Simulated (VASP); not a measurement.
# TiAl4 (a cell with a defect) in VASP: further runs

TiAl4 (a cell with a defect) is run at these levels: PBE; tasks: single point.

Program: VASP 6.6.1. These are calculated values, not measurements. Logs are shortened: lines on timing, memory, paths and dates and some standing lists are left out, and cuts for length are marked.

## (1) The cell of the first run

The cell holds a defect, 15 atoms: a = 5.437 Å, b = 5.437 Å, c = 8.624 Å, α = 90.00°, β = 90.00°, γ = 90.00°.

## (2) Single point, PBE

Input file INCAR:

```
ALGO = Normal ; EDIFF = 1E-6
ENCUT = 400 ; GGA = PE
GGA_COMPAT = F ; ISIF = 2
ISMEAR = 1 ; LASPH = T
LCHARG = F ; LREAL = F
LWAVE = F ; NBANDS = 49
NELM = 120 ; PREC = Accurate
SIGMA = 0.1
```

Input file KPOINTS:

```
k-points
0
Gamma
  3 3 2
```

Input file POSCAR:

```
TiAl4
1.0
    3.8447514400      3.8447514400      0.0000000000
   -3.8447514400      3.8447514400      0.0000000000
    0.0000000000      0.0000000000      8.6237151200
Ti Al
3 12
Direct
    0.0006384230      0.0005215699      0.0000121858
    0.0006693362     -0.4997156056      0.4999204207
    0.5007184344      0.5003777621     -0.0000804640
    0.0008691339      0.0002104409      0.4999548346
    0.0007213593      0.5005355592      0.0000450799
    0.5006643219      0.0003405065      0.0001178601
    0.5006521241      0.5005730129      0.5000412717
    0.2465777977      0.2546600990      0.2494956593
    0.2465553277      0.7461643612      0.7504055948
    0.7549740457      0.2545167603      0.7503765743
    0.7549650076      0.7462131934      0.2496030890
    0.2465589380      0.2545684637      0.7504248397
    0.2465632488      0.7462277354      0.2495657948
    0.7548664962      0.2545878758      0.2495785546
    0.7549813543      0.7462205685      0.7503603511
```

Potentials or basis: VASP PAW PBE potentials, release 64 (Ti_sv, Al).

On the command line:

```sh
cat potpaw_PBE.64/Ti_sv/POTCAR potpaw_PBE.64/Al/POTCAR > POTCAR
mpirun -np 1 vasp_std > vasp.out
```

OUTCAR:

```text
EDIFF = 1E-6
   ENCUT = 400
   GGA = PE
   ISIF = 2
   ISMEAR = 1
   LASPH = T
   LREAL = F
   NELM = 120
   PREC = Accurate

 ion  position               nearest neighbor table
   1  0.001  0.001  0.000-   6 2.72   5 2.72   5 2.72   6 2.72  10 2.89  14 2.89   8 2.89  12 2.89
                            11 2.89  15 2.89  13 2.89   9 2.89
   2  0.001  0.500  0.500-   4 2.72   7 2.72   7 2.72   4 2.72  14 2.87  11 2.87   8 2.87  10 2.87
                            13 2.87  15 2.87  12 2.87   9 2.87
   3  0.501  0.500  1.000-   6 2.72   5 2.72   5 2.72   6 2.72  12 2.89   9 2.89   8 2.89  10 2.89
                            15 2.89  14 2.89  13 2.89  11 2.89
   4  0.001  0.000  0.500-   2 2.72   2 2.72  13 2.89  11 2.89   9 2.89  15 2.89  12 2.89  10 2.89
                             8 2.89  14 2.89
   5  0.001  0.501  0.000-   1 2.72   3 2.72   3 2.72   1 2.72  11 2.86  13 2.86   8 2.86   9 2.86
                            14 2.86  15 2.86  12 2.87  10 2.87
   6  0.501  0.000  0.000-   3 2.72   1 2.72   1 2.72   3 2.72  13 2.91   8 2.91  14 2.91  11 2.91
                             9 2.91  12 2.91  15 2.91  10 2.91
   7  0.501  0.501  0.500-   2 2.72   2 2.72   9 2.89  15 2.89  13 2.89  12 2.89  11 2.89  10 2.89
                             8 2.89  14 2.89
   8  0.247  0.255  0.249-  13 2.67  14 2.67  14 2.76  13 2.76   5 2.86   2 2.87   1 2.89   3 2.89
                             4 2.89   7 2.89   6 2.91
   9  0.247  0.746  0.750-  15 2.67  12 2.67  12 2.76  15 2.76   5 2.86   2 2.87   3 2.89   1 2.89
                             7 2.89   4 2.89   6 2.91
  10  0.755  0.255  0.750-  12 2.67  15 2.67  15 2.76  12 2.76   5 2.87   2 2.87   1 2.89   3 2.89
                             7 2.89   4 2.89   6 2.91
  11  0.755  0.746  0.250-  13 2.67  14 2.67  14 2.76  13 2.76   5 2.86   2 2.87   1 2.89   3 2.89
                             4 2.89   7 2.89   6 2.91
  12  0.247  0.255  0.750-  10 2.67   9 2.67   9 2.76  10 2.76   5 2.87   2 2.87   3 2.89   1 2.89
                             7 2.89   4 2.89   6 2.91
  13  0.247  0.746  0.250-   8 2.67  11 2.67  11 2.76   8 2.76   5 2.86   2 2.87   1 2.89   3 2.89
                             4 2.89   7 2.89   6 2.91
  14  0.755  0.255  0.250-  11 2.67   8 2.67   8 2.76  11 2.76   5 2.86   2 2.87   1 2.89   3 2.89
                             4 2.89   7 2.89   6 2.91
  15  0.755  0.746  0.750-   9 2.67  10 2.67  10 2.76   9 2.76   5 2.86   2 2.87   3 2.89   1 2.89
                             7 2.89   4 2.89   6 2.91

  LATTYP: Found a simple tetragonal cell.
 ALAT       =     5.4372996304
 C/A-ratio  =     1.5860290413

  Lattice vectors:

 A1 = (   3.8447514400,   3.8447514400,   0.0000000000)
 A2 = (  -3.8447514400,   3.8447514400,   0.0000000000)
 A3 = (   0.0000000000,   0.0000000000,   8.6237151200)

Analysis of symmetry for initial positions (statically):
=====================================================================
 Subroutine PRICEL returns:
 Original cell was already a primitive cell.

 Routine SETGRP: Setting up the symmetry group for a
 simple tetragonal supercell.

 Subroutine GETGRP returns: Found  1 space group operations
 (whereof  1 operations were pure point group operations)
 out of a pool of 16 trial point group operations.

The static configuration has the point symmetry C_1 .

Analysis of symmetry for dynamics (positions and initial velocities):
=====================================================================
 Subroutine PRICEL returns:
 Original cell was already a primitive cell.

 Routine SETGRP: Setting up the symmetry group for a
 simple tetragonal supercell.

 Subroutine GETGRP returns: Found  1 space group operations
 (whereof  1 operations were pure point group operations)
 out of a pool of 16 trial point group operations.

The dynamic configuration has the point symmetry C_1 .

 Subroutine INISYM returns: Found  1 space group operations
 (whereof  1 operations are pure point group operations),
 and found     1 'primitive' translations

----------------------------------------------------------------------------------------

                                     Primitive cell

  volume of cell :     254.9535

  direct lattice vectors                    reciprocal lattice vectors
     3.844751440  3.844751440  0.000000000     0.130047419  0.130047419  0.000000000
    -3.844751440  3.844751440  0.000000000    -0.130047419  0.130047419  0.000000000
     0.000000000  0.000000000  8.623715120     0.000000000  0.000000000  0.115959304

  length of vectors
     5.437299630  5.437299630  8.623715120     0.183914823  0.183914823  0.115959304
[... 59 lines left out ...]

 Found     10 irreducible k-points:

 Following reciprocal coordinates:
            Coordinates               Weight
  0.000000  0.000000  0.000000      1.000000
  0.333333  0.000000  0.000000      2.000000
  0.000000  0.333333  0.000000      2.000000
  0.333333  0.333333  0.000000      2.000000
 -0.333333  0.333333  0.000000      2.000000
  0.000000  0.000000  0.500000      1.000000
  0.333333  0.000000  0.500000      2.000000
  0.000000  0.333333  0.500000      2.000000
  0.333333  0.333333  0.500000      2.000000
 -0.333333  0.333333  0.500000      2.000000
   k-points           NKPTS =     10   k-points in BZ     NKDIM =     10   number of bands    NBANDS=     49
   number of dos      NEDOS =    301   number of ions     NIONS =     15
   total plane-waves  NPLWV =  72576
   dimension x,y,z NGX =    36 NGY =   36 NGZ =   56
   dimension x,y,z NGXF=    72 NGYF=   72 NGZF=  112
   ions per type =               3  12
   NGX,Y,Z   is equivalent  to a cutoff of  11.01, 11.01, 10.80 a.u.
   NGXF,Y,Z  is equivalent  to a cutoff of  22.01, 22.01, 21.59 a.u.
 SYSTEM =  unknown system
   PREC   = accura    normal or accurate (medium, high low for compatibility)
   ISTART =      0    job   : 0-new  1-cont  2-samecut
   ICHARG =      2    charge: 1-file 2-atom 10-const
   ISPIN  =      1    spin polarized calculation?
   LNONCOLLINEAR =      F non collinear calculations
   LSORBIT =      F    spin-orbit coupling
   LASPH  =      T    aspherical Exc in radial PAW
   ENCUT  =  400.0 eV  29.40 Ry    5.42 a.u.   8.87  8.87 14.06*2*pi/ulx,y,z
   NELM   =    120;   NELMIN=  2; NELMDL= -5     # of ELM steps
   EDIFF  = 0.1E-05   stopping-criterion for ELM
   LREAL  =      F    real-space projection
   EDIFFG = 0.1E-04   stopping-criterion for IOM
   NSW    =      0    number of steps for IOM
   IBRION =     -1    ionic relax: 0-MD 1-quasi-New 2-CG
   NFREE  =      0    steps in history (QN), initial steepest desc. (CG)
   ISIF   =      2    stress and relaxation
   ISYM   =      2    0-nonsym 1-usesym 2-fastsym
   POTIM  = 0.5000    time-step for ionic-motion
   TEBEG  =    0.0;   TEEND  =   0.0 temperature during run
   PSTRESS=    0.0 pullay stress
   NELECT =      72.0000    total number of electrons
   NUPDOWN=      -1.0000    fix difference up-down
   EMIN   =  10.00;   EMAX   =-10.00  energy-range for DOS
   EFERMI =   0.00;   METHOD = LEGACY
   ISMEAR =     1;   SIGMA  =   0.10  broadening in eV -4-tet -1-fermi 0-gaus
   EFERMI_NEDOS =   21; number of points for ismear=-14 and -15
   IALGO  =     38    algorithm
   IMIX   =      4    mixing-type and parameters
     AMIX     =   0.40;   BMIX     =  1.00
     AMIX_MAG =   1.60;   BMIX_MAG =  1.00
  volume/ion in A,a.u.               =      17.00       114.70
  Fermi-wavevector in a.u.,A,eV,Ry     =   1.074069  2.029695 15.695999  1.153623
  Thomas-Fermi vector in A             =   2.209886
   LORBIT       =      0    0 simple, 1 ext, 2 COOP (PROOUT), +10 PAW based schemes
   GGA     = PE    functional components
   LHFCALC =     F    Hartree Fock is set to
   AEXX    =    0.0000 exact exchange contribution
   IVDW    =     0    specifies the selected vdW correction
   LEPSILON=     F    determine dielectric tensor
   LRPA    =     F    only Hartree local field effects (RPA)
 non-spin polarized calculation
 Methfessel and Paxton  Order N= 1 SIGMA  =   0.10
  energy-cutoff  :      400.00
  volume of cell :      254.95
 maximum number of plane-waves:      4654
   NGX = 17   NGY = 17   NGZ = 29

 number of electron      71.9999971 magnetization

 Free energy of the ion-electron system (eV)
  ---------------------------------------------------
  ext. energy  EPLUGINS =         0.00000000
  ---------------------------------------------------
  free energy    TOTEN  =       -72.06701085 eV

  energy without entropy =      -72.06133322  energy(sigma->0) =      -72.06511831

 E-fermi :   7.4339     XC(G=0): -10.3176

 val. band max:        7.4238940993   @ k =   0.3333   0.0000   0.5000
 cond. band min:       7.4841706268   @ k =  -0.3333   0.3333   0.0000
 fundamental gap:      0.0602765275
 Fermi energy:         7.4339377154

 k-point     1 :       0.0000    0.0000    0.0000
  band No.  band energies     occupation
      1     -49.0785      2.00000
      2     -49.0761      2.00000
      3     -48.8889      2.00000
      4     -25.4185      2.00000
      5     -25.4185      2.00000
      6     -25.3798      2.00000
[... 499 lines left out ...]
     47       9.9899      0.00000
     48      10.1834      0.00000
 [bands above 48 left out]

------------------------ aborting loop because EDIFF is reached ----------------------------------------

  FORCE on cell =-STRESS in cart. coord.  units (eV):
  Direction    XX          YY          ZZ          XY          YZ          ZX
  --------------------------------------------------------------------------------------
  -------------------------------------------------------------------------------------
  Total        2.4663641      2.4645832     -6.8895597      0.0002144     -0.0001018      0.0002233
  in kB       15.4991130     15.4879212    -43.2953360      0.0013471     -0.0006398      0.0014032
  external PRESSURE =      -4.1027672 kB  Pullay stress =       0.0000000 kB

 VOLUME and BASIS-vectors are now :
 -----------------------------------------------------------------------------
  energy-cutoff  :      400.00
  volume of cell :      254.95
      direct lattice vectors                 reciprocal lattice vectors
     3.844751440  3.844751440  0.000000000     0.130047419  0.130047419  0.000000000
    -3.844751440  3.844751440  0.000000000    -0.130047419  0.130047419  0.000000000
     0.000000000  0.000000000  8.623715120     0.000000000  0.000000000  0.115959304

 POSITION                                       TOTAL-FORCE (eV/Angst)
 -----------------------------------------------------------------------------------
      0.00045      0.00446      0.00011         0.004679     -0.001479     -0.003814
     -1.92090      1.92604      4.31117         0.000161      0.003275      0.004417
      0.00131      3.84897      8.62302         0.001808      0.000204      0.003609
      0.00253      0.00415      4.31147        -0.004519      0.004037      0.000588
     -1.92166      1.92721      0.00039         0.001346     -0.002750     -0.002907
      1.92362      1.92624      0.00102        -0.000994      0.001917     -0.003994
      0.00030      3.84946      4.31221         0.002974     -0.000605     -0.001684
     -0.03107      1.92714      2.15158        -0.001015     -0.003167      0.004219
     -1.92087      3.81676      6.47128        -0.000814      0.001456      0.000217
      1.92413      3.88124      6.47103        -0.002718     -0.000067     -0.000493
      0.03365      5.77166      2.15251        -0.001680     -0.001713     -0.001131
     -0.03079      1.92671      6.47145         0.000469     -0.000580     -0.001999
     -1.92109      3.81703      2.15218        -0.000012      0.000819      0.000071
      1.92345      3.88110      2.15229         0.001414      0.001208      0.001495
      0.03368      5.77175      6.47089        -0.001097     -0.002554      0.001406
 -----------------------------------------------------------------------------------
    total drift:                                0.000087      0.000407      0.000011

  FREE ENERGIE OF THE ION-ELECTRON SYSTEM (eV)
  ---------------------------------------------------
  free  energy   TOTEN  =       -72.0670108481 eV

  energy  without entropy=      -72.0613332225  energy(sigma->0) =      -72.06511831
```

It took 3.5 min on 1 thread of Intel Xeon 8481C, shared host; peak memory 0.27 GiB.

Results:

```
Free energy            : -72.0670 eV
Pressure               : -0.4 GPa
Largest force          : 0.006 eV/Å
Band gap on the k mesh : zero (bands 36 and 37 overlap by 0.52 eV)
```

Forces on the atoms (eV/Å):
```
Ti   0.005 -0.001 -0.004
Ti   0.000  0.003  0.004
Ti   0.002  0.000  0.004
Al  -0.005  0.004  0.001
Al   0.001 -0.003 -0.003
Al  -0.001  0.002 -0.004
Al   0.003 -0.001 -0.002
Al  -0.001 -0.003  0.004
Al  -0.001  0.001  0.000
Al  -0.003  0.000  0.000
Al  -0.002 -0.002 -0.001
Al   0.000 -0.001 -0.002
Al   0.000  0.001  0.000
Al   0.001  0.001  0.001
Al  -0.001 -0.003  0.001
```

Caveat: the k points lie up to 0.39 Å⁻¹ apart, too coarse for converged energies and pressures of a metal.

## (3) Single point, PBE

Input file INCAR:

```
SYSTEM = TiAl4
ALGO = Normal ; EDIFF = 1E-6
ENCUT = 400 ; GGA = PE
GGA_COMPAT = .False. ; ISIF = 2
ISMEAR = 1 ; LASPH = .True.
LCHARG = .False. ; LREAL = .False.
LWAVE = .False. ; NBANDS = 49
NELM = 120 ; PREC = Accurate
SIGMA = 0.1
```

Input file KPOINTS:

```
k-points
0
Gamma
  3 3 2
  0 0 0
```

Input file POSCAR:

```
TiAl4
1.0
    3.8447514400      3.8447514400      0.0000000000
   -3.8447514400      3.8447514400      0.0000000000
    0.0000000000      0.0000000000      8.6237151200
Ti Al
3 12
Direct
    0.0008403664     -0.0002244618      0.0000456880
    0.5012424158     -0.0000342025      0.4999906583
    0.5008087077      0.5000302438     -0.0000307292
    0.0014917739      0.0007801545      0.4998598562
    0.0008473890      0.4997795124     -0.0002234536
    0.5008552647     -0.0000819299      0.0000240036
    0.5013270767      0.5000057949      0.4999929775
    0.2553624117      0.2456905251      0.2495228530
    0.2550699350      0.7541672187      0.7505318659
    0.7469053708      0.2458997714      0.7504190375
    0.7467122504      0.7542456373      0.2493245626
    0.2551992022      0.2457881907      0.7503571152
    0.2551237747      0.7541531736      0.2494790204
    0.7467616684      0.2458718112      0.2494300855
    0.7466486572      0.7543282174      0.7506143130
```

Potentials or basis: VASP PAW PBE potentials, release 64 (Ti_sv, Al).

On the command line:

```sh
cat potpaw_PBE.64/Ti_sv/POTCAR potpaw_PBE.64/Al/POTCAR > POTCAR
mpirun -np 1 vasp_std > vasp.out
```

OUTCAR:

```text
SYSTEM = TiAl4
   EDIFF = 1E-6
   ENCUT = 400
   GGA = PE
   ISIF = 2
   ISMEAR = 1
   LASPH = .True.
   LREAL = .False.
   NELM = 120
   PREC = Accurate

 ion  position               nearest neighbor table
   1  0.001  1.000  0.000-   6 2.72   5 2.72   5 2.72   6 2.72  11 2.88  15 2.88  13 2.88   9 2.89
                            14 2.89  10 2.89   8 2.89  12 2.89
   2  0.501  1.000  0.500-   4 2.72   7 2.72   7 2.72   4 2.72  15 2.87  10 2.87   8 2.87  12 2.87
                            14 2.87  11 2.87  13 2.87   9 2.87
   3  0.501  0.500  1.000-   6 2.72   5 2.72   5 2.72   6 2.72   9 2.88  11 2.88  15 2.88  13 2.89
                             8 2.89  14 2.89  12 2.89  10 2.89
   4  0.001  0.001  0.500-   2 2.72   2 2.72   8 2.89  12 2.89  14 2.89  10 2.89  13 2.89   9 2.89
                            11 2.90  15 2.90
   5  0.001  0.500  1.000-   3 2.72   1 2.72   1 2.72   3 2.72  10 2.90  15 2.91   9 2.91  12 2.91
                            14 2.91  11 2.91  13 2.91   8 2.91
   6  0.501  1.000  0.000-   3 2.72   1 2.72   1 2.72   3 2.72  11 2.86  15 2.86   8 2.86  13 2.86
[... 736 lines left out ...]
  Direction    XX          YY          ZZ          XY          YZ          ZX
  --------------------------------------------------------------------------------------
  -------------------------------------------------------------------------------------
  Total        2.4831031      2.4728987     -6.8752449      0.0013491      0.0017663     -0.0052278
  in kB       15.6043037     15.5401774    -43.2053791      0.0084783      0.0110996     -0.0328525
  external PRESSURE =      -4.0202994 kB  Pullay stress =       0.0000000 kB

 VOLUME and BASIS-vectors are now :
 -----------------------------------------------------------------------------
  energy-cutoff  :      400.00
  volume of cell :      254.95
      direct lattice vectors                 reciprocal lattice vectors
     3.844751440  3.844751440  0.000000000     0.130047419  0.130047419  0.000000000
    -3.844751440  3.844751440  0.000000000    -0.130047419  0.130047419  0.000000000
     0.000000000  0.000000000  8.623715120     0.000000000  0.000000000  0.115959304

 POSITION                                       TOTAL-FORCE (eV/Angst)
 -----------------------------------------------------------------------------------
     -3.84066      3.84712      0.00039         0.002478      0.007378     -0.005531
     -1.91747      5.77177      4.31178        -0.002876      0.001112     -0.000949
      0.00299      3.84798      8.62345         0.007086     -0.001493      0.001004
      0.00274      0.00873      4.31065        -0.006064     -0.016363      0.002554
     -1.91827      1.92479      8.62179        -0.000612      0.001285      0.005620
     -1.91877      5.77010      0.00021        -0.003368      0.002750     -0.003243
      0.00508      3.84988      4.31180        -0.001829      0.002001     -0.001016
      0.03719      1.92642      2.15181        -0.008242     -0.000180     -0.000331
     -1.91891      3.88027      6.47237         0.000093      0.000716     -0.008625
      1.92624      3.81709      6.47140        -0.000760     -0.004337     -0.002374
     -0.02896      5.77081      2.15010         0.001871      0.002232      0.012815
      0.03618      1.92617      6.47087         0.002499      0.002445      0.001913
     -1.91864      3.88042      2.15144         0.002506     -0.003092      0.005488
      1.92580      3.81643      2.15101         0.004864      0.003043      0.005380
     -0.02953      5.77088      6.47308         0.002353      0.002504     -0.012707
 -----------------------------------------------------------------------------------
    total drift:                                0.000436      0.000316     -0.000031

  FREE ENERGIE OF THE ION-ELECTRON SYSTEM (eV)
  ---------------------------------------------------
  free  energy   TOTEN  =       -72.0669317388 eV

  energy  without entropy=      -72.0612477798  energy(sigma->0) =      -72.06503709
```

stdout:

```text
POSCAR found type information on POSCAR TiAl
 POSCAR found :  2 types and      15 ions
 scaLAPACK will be used
 LDA part: xc-table for (Slater+PW92), standard interpolation
 POSCAR, INCAR and KPOINTS ok, starting setup
 FFT: planning ... GRIDC
 FFT: planning ... GRID_SOFT
 FFT: planning ... GRID
 WAVECAR not read
 entering main loop
```

Wall time 1.7 min (1 thread of Intel Xeon 8481C, shared host); peak memory 0.28 GiB.

Results:

```yaml
Free_energy: -72.0669 eV
Pressure: -0.4 GPa
Largest_force: 0.018 eV/Å
Band_gap_on_the_k_mesh: zero (bands 36 and 37 overlap by 0.52 eV)
```

Forces in eV/Å, atoms in the order of the input:
```
Ti   0.002  0.007 -0.006
Ti  -0.003  0.001 -0.001
Ti   0.007 -0.001  0.001
Al  -0.006 -0.016  0.003
Al  -0.001  0.001  0.006
Al  -0.003  0.003 -0.003
Al  -0.002  0.002 -0.001
Al  -0.008  0.000  0.000
Al   0.000  0.001 -0.009
Al  -0.001 -0.004 -0.002
Al   0.002  0.002  0.013
Al   0.002  0.002  0.002
Al   0.003 -0.003  0.005
Al   0.005  0.003  0.005
Al   0.002  0.003 -0.013
```

Levels at points of the mesh, in eV from the Fermi level:
```csv
k point,band 35,band 36,band 37,band 38,band 39,band 40
"(0.00, 0.00, 0.00)",-0.45,-0.39,-0.39,0.34,0.86,1.70
"(0.00, 0.00, 0.50)",-0.48,-0.47,-0.16,0.35,0.85,0.88
```

Caveat: the k points lie up to 0.39 Å⁻¹ apart, too coarse for converged energies and pressures of a metal.

The gap in the log of VASP goes by the Fermi energy; the results here count the filled bands.